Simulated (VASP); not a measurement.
# Na (Fm-3m) in VASP: notebook

Na is run at these levels: PBEsol; tasks: relaxation of cell and atoms, single point.

Everything below comes from runs of VASP 6.6.1. Logs are shortened: lines on timing, memory, paths and dates and some standing lists are left out, and cuts for length are marked.

## (1) The cell of the first run

Symmetry: Fm-3m, No. 225, cubic system. Conventional cell: a = 3.208 Å, b = 3.208 Å, c = 3.208 Å, α = 90.00°, β = 90.00°, γ = 90.00°. Within 3.0 Å of Na (site symmetry m-3m) lie 12 Na at 2.27 Å.

This isn't the form of Na at room conditions, which is bcc.

## (2) Relaxation of cell and atoms, PBEsol, target pressure 200 GPa, at which the enthalpy is minimised

INCAR

```
PREC = Accurate ; ENCUT = 500
EDIFF = 1E-7 ; ISMEAR = 0
SIGMA = 0.1 ; LREAL = False
LASPH = True ; NELM = 120
ALGO = Normal ; ISIF = 3
LWAVE = False ; LCHARG = False
GGA = PS ; IBRION = 2
NSW = 70 ; EDIFFG = -0.004
PSTRESS = 2000.0 ; GGA_COMPAT = False
NELMIN = 4
```

KPOINTS

```
Automatic mesh
0
Gamma
  22 22 22
```

POSCAR

```
Na
1.0
    0.0000000000      1.6038232782      1.6038232782
    1.6038232782      0.0000000000      1.6038232782
    1.6038232782      1.6038232782      0.0000000000
Na
1
Direct
    0.0000000000      0.0000000000      0.0000000000
```

Potentials or basis: VASP PAW PBE potentials, release 64 (Na_pv).

On the command line:

```sh
$ cat potpaw_PBE.64/Na_pv/POTCAR > POTCAR
$ mpirun -np 1 vasp_std > vasp.out
```

OUTCAR:

```text
PREC = Accurate
   ENCUT = 500
   EDIFF = 1E-7
   ISMEAR = 0
   LREAL = False
   LASPH = True
   NELM = 120
   ISIF = 3
   GGA = PS
   IBRION = 2
   NSW = 70
   EDIFFG = -0.004
   PSTRESS = 2000.0
   NELMIN = 4

 ion  position               nearest neighbor table
   1  0.000  0.000  0.000-

  LATTYP: Found a face centered cubic cell.
 ALAT       =     3.2076465564

  Lattice vectors:

 A1 = (   0.0000000000,   1.6038232782,   1.6038232782)
 A2 = (   1.6038232782,   0.0000000000,   1.6038232782)
 A3 = (   1.6038232782,   1.6038232782,   0.0000000000)

Analysis of symmetry for initial positions (statically):
=====================================================================
 Subroutine PRICEL returns:
 Original cell was already a primitive cell.

 Routine SETGRP: Setting up the symmetry group for a
 face centered cubic supercell.

 Subroutine GETGRP returns: Found 48 space group operations
 (whereof 48 operations were pure point group operations)
 out of a pool of 48 trial point group operations.

The static configuration has the point symmetry O_h .

Analysis of symmetry for dynamics (positions and initial velocities):
=====================================================================
 Subroutine PRICEL returns:
 Original cell was already a primitive cell.

 Routine SETGRP: Setting up the symmetry group for a
 face centered cubic supercell.

 Subroutine GETGRP returns: Found 48 space group operations
 (whereof 48 operations were pure point group operations)
 out of a pool of 48 trial point group operations.

The dynamic configuration has the point symmetry O_h .

 Subroutine INISYM returns: Found 48 space group operations
 (whereof 48 operations are pure point group operations),
 and found     1 'primitive' translations

----------------------------------------------------------------------------------------

                                     Primitive cell

  volume of cell :       8.2509

  direct lattice vectors                    reciprocal lattice vectors
     0.000000000  1.603823278  1.603823278    -0.311755046  0.311755046  0.311755046
     1.603823278  0.000000000  1.603823278     0.311755046 -0.311755046  0.311755046
     1.603823278  1.603823278  0.000000000     0.311755046  0.311755046 -0.311755046

  length of vectors
     2.268148632  2.268148632  2.268148632     0.539975579  0.539975579  0.539975579

  position of ions in fractional coordinates (direct lattice)
     0.000000000  0.000000000  0.000000000

  ion indices of the primitive-cell ions
   primitive index   ion index
                 1           1

----------------------------------------------------------------------------------------

 KPOINTS: Automatic mesh

Automatic generation of k-mesh.
 Grid dimensions read from file:
 generate k-points for:   22   22   22

 Generating k-lattice:

  Cartesian coordinates                     Fractional coordinates (reciprocal lattice)
    -0.014170684  0.014170684  0.014170684     0.045454545  0.000000000  0.000000000
     0.014170684 -0.014170684  0.014170684     0.000000000  0.045454545  0.000000000
     0.014170684  0.014170684 -0.014170684     0.000000000  0.000000000  0.045454545

  Length of vectors
     0.024544345  0.024544345  0.024544345

  Shift w.r.t. Gamma in fractional coordinates (k-lattice)
     0.000000000  0.000000000  0.000000000

 Subroutine IBZKPT returns following result:
 ===========================================

 Found    328 irreducible k-points:

 Following reciprocal coordinates:
            Coordinates               Weight
  0.000000  0.000000  0.000000      1.000000
  0.045455  0.000000  0.000000      8.000000
  0.090909  0.000000  0.000000      8.000000
  0.136364  0.000000  0.000000      8.000000
  0.181818  0.000000  0.000000      8.000000
  0.227273  0.000000  0.000000      8.000000
[... 16 lines left out ...]
  0.500000  0.045455  0.000000     24.000000
 -0.454545  0.045455  0.000000     24.000000
 [... further k-points ...]
   k-points           NKPTS =    328   k-points in BZ     NKDIM =    328   number of bands    NBANDS=      7
   number of dos      NEDOS =    301   number of ions     NIONS =      1
   total plane-waves  NPLWV =   5832
   dimension x,y,z NGX =    18 NGY =   18 NGZ =   18
   dimension x,y,z NGXF=    36 NGYF=   36 NGZF=   36
   ions per type =               1
   NGX,Y,Z   is equivalent  to a cutoff of  13.19, 13.19, 13.19 a.u.
   NGXF,Y,Z  is equivalent  to a cutoff of  26.39, 26.39, 26.39 a.u.
 SYSTEM =  unknown system
   PREC   = accura    normal or accurate (medium, high low for compatibility)
   ISTART =      0    job   : 0-new  1-cont  2-samecut
   ICHARG =      2    charge: 1-file 2-atom 10-const
   ISPIN  =      1    spin polarized calculation?
   LNONCOLLINEAR =      F non collinear calculations
   LSORBIT =      F    spin-orbit coupling
   LASPH  =      T    aspherical Exc in radial PAW
   ENCUT  =  500.0 eV  36.75 Ry    6.06 a.u.   4.14  4.14  4.14*2*pi/ulx,y,z
   NELM   =    120;   NELMIN=  4; NELMDL= -5     # of ELM steps
   EDIFF  = 0.1E-06   stopping-criterion for ELM
   LREAL  =      F    real-space projection
   EDIFFG = -.4E-02   stopping-criterion for IOM
   NSW    =     70    number of steps for IOM
   IBRION =      2    ionic relax: 0-MD 1-quasi-New 2-CG
   NFREE  =      1    steps in history (QN), initial steepest desc. (CG)
   ISIF   =      3    stress and relaxation
   ISYM   =      2    0-nonsym 1-usesym 2-fastsym
   POTIM  = 0.5000    time-step for ionic-motion
   TEBEG  =    0.0;   TEEND  =   0.0 temperature during run
   PSTRESS= 2000.0 pullay stress
   NELECT =       7.0000    total number of electrons
   NUPDOWN=      -1.0000    fix difference up-down
   EMIN   =  10.00;   EMAX   =-10.00  energy-range for DOS
   EFERMI =   0.00;   METHOD = LEGACY
   ISMEAR =     0;   SIGMA  =   0.10  broadening in eV -4-tet -1-fermi 0-gaus
   EFERMI_NEDOS =   21; number of points for ismear=-14 and -15
   IALGO  =     38    algorithm
   IMIX   =      4    mixing-type and parameters
     AMIX     =   0.40;   BMIX     =  1.00
     AMIX_MAG =   1.60;   BMIX_MAG =  1.00
  volume/ion in A,a.u.               =       8.25        55.68
  Fermi-wavevector in a.u.,A,eV,Ry     =   1.549795  2.928688 32.679363  2.401865
  Thomas-Fermi vector in A             =   2.654551
   LORBIT       =      0    0 simple, 1 ext, 2 COOP (PROOUT), +10 PAW based schemes
   GGA     = PS    functional components
   LHFCALC =     F    Hartree Fock is set to
   AEXX    =    0.0000 exact exchange contribution
   IVDW    =     0    specifies the selected vdW correction
   LEPSILON=     F    determine dielectric tensor
   LRPA    =     F    only Hartree local field effects (RPA)
 conjugate gradient relaxation of ions
 non-spin polarized calculation
 Gauss-broadening in eV      SIGMA  =   0.10
  energy-cutoff  :      500.00
  volume of cell :        8.25
 maximum number of plane-waves:       222
 NGX is ok and might be reduce to    18

--------------------------------------- Ionic step        1  -------------------------------------------

 number of electron       6.9999998 magnetization

 Free energy of the ion-electron system (eV)
  ---------------------------------------------------
  ext. energy  EPLUGINS =         0.00000000
  ---------------------------------------------------
  free energy    TOTEN  =         3.59635758 eV

  energy without entropy =        3.59766061  energy(sigma->0) =        3.59700909

------------------------ aborting loop because EDIFF is reached ----------------------------------------

  FORCE on cell =-STRESS in cart. coord.  units (eV):
  Direction    XX          YY          ZZ          XY          YZ          ZX
  --------------------------------------------------------------------------------------
  -------------------------------------------------------------------------------------
  Total       10.3378202     10.3378202     10.3378202      0.0000000      0.0000000      0.0000000
  in kB     2007.4282079   2007.4282079   2007.4282079      0.0000000      0.0000000      0.0000000
  external PRESSURE =       7.4282079 kB  Pullay stress =    2000.0000000 kB

 VOLUME and BASIS-vectors are now :
 -----------------------------------------------------------------------------
  energy-cutoff  :      500.00
  volume of cell :        8.25
      direct lattice vectors                 reciprocal lattice vectors
     0.000000000  1.603823278  1.603823278    -0.311755046  0.311755046  0.311755046
     1.603823278  0.000000000  1.603823278     0.311755046 -0.311755046  0.311755046
     1.603823278  1.603823278  0.000000000     0.311755046  0.311755046 -0.311755046
[... 44 lines left out ...]
  FREE ENERGIE OF THE ION-ELECTRON SYSTEM (eV)
  ---------------------------------------------------
  free  energy   TOTEN  =         3.5394473546 eV

  energy  without entropy=        3.5407575534  energy(sigma->0) =        3.54010245

  enthalpy is  TOTEN    =        13.8961414262 eV   P V=       10.3566940716

--------------------------------------- Ionic step        3  -------------------------------------------

 number of electron       6.9999998 magnetization

 Free energy of the ion-electron system (eV)
  ---------------------------------------------------
  ext. energy  EPLUGINS =         0.00000000
  ---------------------------------------------------
  free energy    TOTEN  =         3.58178780 eV

  energy without entropy =        3.58309266  energy(sigma->0) =        3.58244023

 E-fermi :  11.6974     XC(G=0): -12.4086

 val. band max:       11.6475146347   @ k =  -0.3182   0.2273   0.0000
 cond. band min:      11.6984724761   @ k =  -0.4091   0.0909   0.0000
 fundamental gap:      0.0509578415
 Fermi energy:        11.6974308713

 k-point     1 :       0.0000    0.0000    0.0000
  band No.  band energies     occupation
      1     -15.6491      2.00000
      2     -15.6491      2.00000
      3     -15.6491      2.00000
      4       3.4870      2.00000
      5      33.8815      0.00000
      6      33.8815      0.00000
      7      33.8815      0.00000

 k-point     2 :       0.0455    0.0000    0.0000
  band No.  band energies     occupation
      1     -15.7085      2.00000
      2     -15.6541      2.00000
      3     -15.6541      2.00000
      4       3.6024      2.00000
      5      32.5969      0.00000
      6      33.8911      0.00000
      7      33.8911      0.00000
[... 201 lines left out ...]
 k-point    23 :       0.5000    0.0455    0.0000
  band No.  band energies     occupation
      1     -18.1675      2.00000
      2     -15.9264      2.00000
      3     -15.9039      2.00000
      4      12.7866      0.00000
      5      14.0949      0.00000
      6      30.1649      0.00000
      7      31.2861      0.00000

 k-point    24 :      -0.4545    0.0455    0.0000
  band No.  band energies     occupation
      1     -18.1524      2.00000
      2     -15.9333      2.00000
      3     -15.8938      2.00000
      4      12.3957      0.00000
      5      14.5127      0.00000
      6      30.1277      0.00000
      7      31.3808      0.00000

 [... further k-points ...]

------------------------ aborting loop because EDIFF is reached ----------------------------------------

  FORCE on cell =-STRESS in cart. coord.  units (eV):
  Direction    XX          YY          ZZ          XY          YZ          ZX
  --------------------------------------------------------------------------------------
  -------------------------------------------------------------------------------------
  Total       10.3163331     10.3163331     10.3163331      0.0000000      0.0000000      0.0000000
  in kB     2000.4309627   2000.4309627   2000.4309627      0.0000000      0.0000000      0.0000000
  external PRESSURE =       0.4309627 kB  Pullay stress =    2000.0000000 kB

 VOLUME and BASIS-vectors are now :
 -----------------------------------------------------------------------------
  energy-cutoff  :      500.00
  volume of cell :        8.26
      direct lattice vectors                 reciprocal lattice vectors
     0.000000000  1.604577844  1.604577844    -0.311608441  0.311608441  0.311608441
     1.604577844  0.000000000  1.604577844     0.311608441 -0.311608441  0.311608441
     1.604577844  1.604577844  0.000000000     0.311608441  0.311608441 -0.311608441

 POSITION                                       TOTAL-FORCE (eV/Angst)
 -----------------------------------------------------------------------------------
      0.00000      0.00000      0.00000         0.000000      0.000000     -0.000000
 -----------------------------------------------------------------------------------
    total drift:                               -0.000000     -0.000000     -0.000000

  FREE ENERGIE OF THE ION-ELECTRON SYSTEM (eV)
  ---------------------------------------------------
  free  energy   TOTEN  =         3.5817877983 eV

  energy  without entropy=        3.5830926605  energy(sigma->0) =        3.58244023

  enthalpy is  TOTEN    =        13.8958983543 eV   P V=       10.3141105560

 reached required accuracy - stopping structural energy minimisation
```

Wall time 23 s (1 thread of Intel Xeon (Emerald Rapids), shared host); peak memory 0.12 GiB.

Results:

```yaml
Free_energy: 3.5818 eV
Relaxed_volume: 8.26 Å³/atom
Relaxed_cell: a = 2.269 Å, b = 2.269 Å, c = 2.269 Å, α = 60.00°, β = 60.00°, γ = 60.00°
Space_group_after_relaxing_to_0.1_Å: Fm-3m (No. 225)
Energy_change_on_relaxing_the_run_minimises_the_enthalpy: -14.6 meV/atom
Ionic_steps: 3
Pressure_after_relaxing: 200.0 GPa
Band_gap_on_the_k_mesh: zero (an odd number of electrons rules out a gap without spin polarisation)
```

Step by step:
```csv
step,energy change (eV),largest force (eV/Å),pressure (GPa),volume (Å³)
1,0.0000,0.0000,200.74,8.25
2,-0.0569,0.0000,197.67,8.30
3,-0.0146,0.0000,200.04,8.26
```

Final structure:
```
Na
1.0
     0.00000    1.60458    1.60458
     1.60458    0.00000    1.60458
     1.60458    1.60458    0.00000
Na
1
Direct
  0.00000 0.00000 0.00000
```

Levels at points of the mesh, in eV from the Fermi level:
| k point | band 1 | band 2 | band 3 | band 4 | band 5 | band 6 | band 7 |
| --- | --- | --- | --- | --- | --- | --- | --- |
| (0.00, 0.00, 0.00) | -27.35 | -27.35 | -27.35 | -8.21 | 22.18 | 22.18 | 22.18 |
| (0.50, 0.00, 0.00) | -29.89 | -27.59 | -27.59 | 1.27 | 2.09 | 19.61 | 19.61 |
| (0.50, 0.50, 0.00) | -29.60 | -28.10 | -28.10 | 2.00 | 5.20 | 9.25 | 19.11 |

Caveat: the cell is relaxed towards a set pressure, so the run minimises the enthalpy, not the energy; the PAW data sets were made with another functional, which shifts forces and pressure a little.

## (3) Single point, PBEsol

This run uses another cell than the first one, of 36.40 Å³/atom.

INCAR

```
PREC = Accurate ; ENCUT = 500
EDIFF = 1E-6 ; ISMEAR = 0
SIGMA = 0.1 ; LREAL = False
LASPH = True ; NELM = 120
ALGO = Normal ; ISIF = 2
LWAVE = False ; LCHARG = False
GGA = PS ; NBANDS = 10
GGA_COMPAT = False
```

KPOINTS is that of step 2.

POSCAR

```
Na
1.0
    0.0000000000      2.6303391324      2.6303391324
    2.6303391324      0.0000000000      2.6303391324
    2.6303391324      2.6303391324      0.0000000000
Na
1
Direct
    0.0000000000      0.0000000000      0.0000000000
```

Potentials or basis: VASP PAW PBE potentials, release 64 (Na_pv).

On the command line:

```sh
$ cat potpaw_PBE.64/Na_pv/POTCAR > POTCAR
$ mpirun -np 1 vasp_std > vasp.out
```

Run time: 70 s. Hardware: 1 thread of Intel Xeon (Emerald Rapids), shared host; peak memory 0.22 GiB.

Results (log left out):

* Free energy: -1.4007 eV
* Pressure: -0.1 GPa
* Band gap on the k mesh: zero (an odd number of electrons rules out a gap without spin polarisation)

Levels at points of the mesh, in eV from the Fermi level:
```
           k point  band 1  band 2  band 3  band 4  band 5  band 6  band 7  band 8  band 9
(0.00, 0.00, 0.00)  -24.78  -24.78  -24.78   -3.33   11.19   11.19   11.19   12.30   12.83
(0.50, 0.00, 0.00)  -24.82  -24.78  -24.78    0.53    0.98   10.21   10.21   11.31   11.34
(0.50, 0.50, 0.00)  -24.81  -24.79  -24.79    1.77    2.33    6.30    7.22    7.22    9.27
```

Caveat: the PAW data sets were made with another functional, which shifts forces and pressure a little.

[end of part 1 of 2]

The gap in the log of VASP goes by the Fermi energy; the results here count the filled bands.